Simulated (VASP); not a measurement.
Input of a VASP 6.6.1 run:

The input INCAR:

```
ALGO = Normal
DIPOL = 0.5 0.5 0.305
EDIFF = 1E-6
ENCUT = 520
GGA = PE
IDIPOL = 3
ISIF = 2
ISMEAR = -1
LASPH = True
LCHARG = False
LDIPOL = True
LREAL = False
LWAVE = False
NBANDS = 18
NELM = 80
PREC = Accurate
SIGMA = 0.02
```

File KPOINTS:

```
k-points
0
Gamma
  12 12 1
```

POSCAR

```
PtSO
1.0
    3.4048370025      0.0000000000      0.0000000000
   -1.7024185012      2.9486753399      0.0000000000
    0.0000000000      0.0000000000     29.5033824832
Pt O S
1 1 1
Direct
    0.3333333333      0.6666666667      0.3041053639
    0.6666666667      0.3333333333      0.3453605974
    0.6666666667      0.3333333333      0.2656833446
```

Potentials or basis: VASP PAW PBE potentials, release 64 (Pt, O, S).

Command:

```bash
$ cat potpaw_PBE.64/Pt/POTCAR potpaw_PBE.64/O/POTCAR potpaw_PBE.64/S/POTCAR > POTCAR
$ mpirun -np 1 vasp_std > vasp.out
```

Q: Predict the band gap on the k mesh.

A: 0.59 eV (least direct gap 0.79 eV).

Q: Predict the largest force.

A: 0.036 eV/Å.

Forces in eV/Å, atoms in the order of the input:
```
Pt   0.000  0.000 -0.036
O    0.000  0.000  0.001
S    0.000  0.000  0.035
```

Caveat: spin-orbit coupling is left out, which moves the levels of the heavy elements.

The PBE single point behind this (3 atoms in its input) needed 4.7 min (wall time) on one MPI rank of Intel Xeon Platinum 8259CL (Skylake/Cascade Lake). The host was shared with other jobs.
